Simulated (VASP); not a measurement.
# TmGa3Hg3As2N4 (P1) in VASP: notebook, part 2 of 2

VASP 6.6.1. The steps go on from the part before.

## (3) Single point, PBE

This run uses another cell than the first one, of 18.97 Å³/atom.

INCAR

```
SYSTEM = TmGa3Hg3As2N4
PREC = Accurate
ENCUT = 600
EDIFF = 1E-6
ISMEAR = 0
SIGMA = 0.2
LREAL = .FALSE.
LASPH = .TRUE.
NELM = 200
ALGO = Normal
ISIF = 2
LWAVE = .FALSE.
LCHARG = .FALSE.
GGA = PE
NBANDS = 69
GGA_COMPAT = .FALSE.
LMAXMIX = 6
```

KPOINTS

```
regular mesh
0
G
  8 4 2
  0 0 0
```

POSCAR

```
TmGa3Hg3As2N4
1.0
    3.1415245944     -0.2742238769      0.0236694783
    0.7221720848      8.0917940551      0.0151091537
    1.5064535526      0.4770011635      9.6393637052
Tm Ga Hg As N
1 3 3 2 4
Direct
    0.9445885969      0.9642989070      0.0362424464
   -0.0677191155      0.3265607188      0.0605792399
    1.0325759604      0.6925633317      0.8551880749
    0.5501559782      0.3320373259      0.8192500084
    0.7547339636      0.2996534116      0.4134324870
    0.3491553953      0.6450843033      0.2291831756
    0.1679150157      0.7898359484      0.5861948417
    0.3054286648      0.9359607453      0.3133296983
    0.6393407029      0.1333758643      0.6401189542
    0.0230506384      0.4543108795      0.8740591281
    0.8522749434      0.4425678640      0.2230172953
    0.4912987417      0.7998680737      0.9393880366
    0.4572005143      0.1838826264      0.0100176135
```

Potentials or basis: VASP PAW PBE potentials, release 64 (Tm_3, Ga_d, Hg, As, N), 4f in core.

Command:

```console
$ cat potpaw_PBE.64/Tm_3/POTCAR potpaw_PBE.64/Ga_d/POTCAR potpaw_PBE.64/Hg/POTCAR potpaw_PBE.64/As/POTCAR potpaw_PBE.64/N/POTCAR > POTCAR
$ mpirun -np 1 vasp_std > vasp.out
```

OUTCAR:

```text
SYSTEM = TmGa3Hg3As2N4
   PREC = Accurate
   ENCUT = 600
   EDIFF = 1E-6
   ISMEAR = 0
   LREAL = .FALSE.
   LASPH = .TRUE.
   NELM = 200
   ISIF = 2
   GGA = PE

 ion  position               nearest neighbor table
   1  0.945  0.964  0.036-  12 2.30  12 2.31  13 2.38  13 2.38   3 2.90   2 2.97   8 3.09   8 3.11
                             6 3.47   6 3.48
   2  0.932  0.327  0.061-  11 1.88  10 2.02  13 2.03  13 2.04   4 2.81   4 2.81   1 2.97   5 3.40

   3  0.033  0.693  0.855-  10 1.93  12 2.00  12 2.00   7 2.66   1 2.90
   4  0.550  0.332  0.819-  10 1.95  10 1.95  13 2.13   9 2.44   2 2.81   2 2.81
   5  0.755  0.300  0.413-  11 2.11   9 2.50   2 3.40   6 3.58   6 3.60
   6  0.349  0.645  0.229-  11 2.28  11 2.28   8 2.55   1 3.47   1 3.48   5 3.58   5 3.60   7 3.71

   7  0.168  0.790  0.586-   3 2.66   8 2.82   9 3.28   9 3.28   6 3.71
   8  0.305  0.936  0.313-   6 2.55   7 2.82   1 3.09   1 3.11
   9  0.639  0.133  0.640-   4 2.44   5 2.50   7 3.28   7 3.28
  10  0.023  0.454  0.874-   3 1.93   4 1.95   4 1.95   2 2.02
  11  0.852  0.443  0.223-   2 1.88   5 2.11   6 2.28   6 2.28
  12  0.491  0.800  0.939-   3 2.00   3 2.00   1 2.30   1 2.31
  13  0.457  0.184  0.010-   2 2.03   2 2.04   4 2.13   1 2.38   1 2.38

  LATTYP: Found a triclinic cell.
 ALAT       =     9.7680225766
 B/A-ratio  =     0.3228452018
 C/A-ratio  =     0.8316903588
 COS(alpha) =     0.0019561666
 COS(beta)  =     0.0641843429
 COS(gamma) =     0.1567948507

  Lattice vectors:

 A1 = (   1.5064535526,   0.4770011635,   9.6393637052)
 A2 = (   3.1415245944,  -0.2742238769,   0.0236694783)
 A3 = (   0.7221720848,   8.0917940551,   0.0151091537)

Analysis of symmetry for initial positions (statically):
=====================================================================
 Subroutine PRICEL returns:
 Original cell was already a primitive cell.
[... 168 lines left out ...]
   LORBIT       =      0    0 simple, 1 ext, 2 COOP (PROOUT), +10 PAW based schemes
   GGA     = PE    functional components
   LHFCALC =     F    Hartree Fock is set to
   AEXX    =    0.0000 exact exchange contribution
   IVDW    =     0    specifies the selected vdW correction
   LEPSILON=     F    determine dielectric tensor
   LRPA    =     F    only Hartree local field effects (RPA)
 non-spin polarized calculation
 Gauss-broadening in eV      SIGMA  =   0.20
  energy-cutoff  :      600.00
  volume of cell :      246.64
 maximum number of plane-waves:      8267
 NGX is ok and might be reduce to    28
   NGX = 13   NGY = 33   NGZ = 39

 number of electron     114.0000011 magnetization

 Free energy of the ion-electron system (eV)
  ---------------------------------------------------
  ext. energy  EPLUGINS =         0.00000000
  ---------------------------------------------------
  free energy    TOTEN  =       -57.78927480 eV

  energy without entropy =      -57.71780884  energy(sigma->0) =      -57.75354182

 E-fermi :   3.0244     XC(G=0): -10.0664

 val. band max:        3.0121883700   @ k =   0.2500   0.2500   0.5000
 cond. band min:       3.0306522482   @ k =   0.2500   0.5000   0.0000
 fundamental gap:      0.0184638782
 Fermi energy:         3.0244037350

 k-point     1 :       0.0000    0.0000    0.0000
  band No.  band energies     occupation
      1     -21.8843      2.00000
      2     -21.8798      2.00000
      3     -21.2972      2.00000
      4     -12.9793      2.00000
      5     -12.2897      2.00000
      6     -12.0355      2.00000
[... 1717 lines left out ...]
     68       8.0608      0.00000
     69       8.3915      0.00000

 [... further k-points ...]
[... 5 lines left out ...]
  --------------------------------------------------------------------------------------
  -------------------------------------------------------------------------------------
  Total        0.6625775      0.7642567      0.6985066     -0.0571203     -0.1718306      0.0067097
  in kB        4.3041523      4.9646676      4.5375501     -0.3710580     -1.1162240      0.0435865
  external PRESSURE =       4.6021233 kB  Pullay stress =       0.0000000 kB

 VOLUME and BASIS-vectors are now :
 -----------------------------------------------------------------------------
  energy-cutoff  :      600.00
  volume of cell :      246.64
      direct lattice vectors                 reciprocal lattice vectors
     3.141524594 -0.274223877  0.023669478     0.316222961 -0.028132419 -0.048027652
     0.722172085  8.091794055  0.015109154     0.010763289  0.122635865 -0.007750703
     1.506453553  0.477001163  9.639363705    -0.000793357 -0.000123146  0.103871368

 POSITION                                       TOTAL-FORCE (eV/Angst)
 -----------------------------------------------------------------------------------
      3.71844      7.56117      0.38628         0.001637      0.033453      0.018983
      3.25588      2.41570      0.61095         0.001605      0.019511      0.018496
      1.89079      6.00307      8.25470         0.000470     -0.016667      0.005794
      3.20228      2.92669      7.91509         0.001540      0.019919     -0.010409
      3.21023      2.41498      4.00762        -0.005995     -0.051753      0.090003
      1.90800      5.23346      2.22719         0.003139      0.038404     -0.000791
      1.98098      6.62476      5.66645        -0.001639     -0.007160      0.004365
      2.10745      7.63930      3.04167         0.004613      0.051346      0.028159
      3.06913      1.20927      6.18749        -0.004967     -0.042514      0.050785
      1.71723      4.08680      8.43278         0.003615      0.019072     -0.015685
      3.33302      3.45383      2.17660         0.002369     -0.019123     -0.145592
      3.53621      6.78573      9.07882        -0.008943     -0.058321     -0.047892
      1.58419      1.36734      0.11016         0.002554      0.013834      0.003784
 -----------------------------------------------------------------------------------
    total drift:                               -0.000149     -0.001306     -0.000289

  FREE ENERGIE OF THE ION-ELECTRON SYSTEM (eV)
  ---------------------------------------------------
  free  energy   TOTEN  =       -57.7892747965 eV

  energy  without entropy=      -57.7178088406  energy(sigma->0) =      -57.75354182
```

OSZICAR:

```text
N       E                     dE             d eps       ncg     rms          rms(c)
DAV:   1     0.151800885856E+04    0.15180E+04   -0.52463E+04  5590   0.234E+03
DAV:   2     0.254264914493E+03   -0.12637E+04   -0.12107E+04  4984   0.751E+02
DAV:   3    -0.359090757014E+02   -0.29017E+03   -0.27466E+03  6312   0.246E+02
[... 11 lines left out ...]
DAV:  15    -0.577892565081E+02   -0.27104E-05   -0.40762E-04  6408   0.126E-01    0.271E-02
DAV:  16    -0.577892667263E+02   -0.10218E-04   -0.11533E-04  6832   0.102E-01    0.177E-02
DAV:  17    -0.577892729907E+02   -0.62643E-05   -0.25589E-05  5840   0.490E-02    0.851E-03
DAV:  18    -0.577892745716E+02   -0.15810E-05   -0.17378E-05  6944   0.245E-02    0.388E-03
DAV:  19    -0.577892747965E+02   -0.22481E-06   -0.22832E-06  4512   0.131E-02
   1 F= -.57789275E+02 E0= -.57753542E+02  d E =-.714660E-01
```

It took 11 min on 1 thread of Intel Xeon 6975P-C (Granite Rapids), shared host; peak memory 0.88 GiB.

What came out:

```
Free energy            : -57.7893 eV
Pressure               : 0.5 GPa
Largest force          : 0.147 eV/Å
Band gap on the k mesh : zero (bands 57 and 58 overlap by 1.64 eV)
```

Forces on the atoms (eV/Å):
```
Tm   0.002  0.033  0.019
Ga   0.002  0.020  0.018
Ga   0.000 -0.017  0.006
Ga   0.002  0.020 -0.010
Hg  -0.006 -0.052  0.090
Hg   0.003  0.038 -0.001
Hg  -0.002 -0.007  0.004
As   0.005  0.051  0.028
As  -0.005 -0.043  0.051
N    0.004  0.019 -0.016
N    0.002 -0.019 -0.146
N   -0.009 -0.058 -0.048
N    0.003  0.014  0.004
```

Caveat: spin-orbit coupling is left out, which moves the levels of the heavy elements; the 4f electrons are frozen in the core, so they carry no moment and show no levels; the run has no spin polarisation.
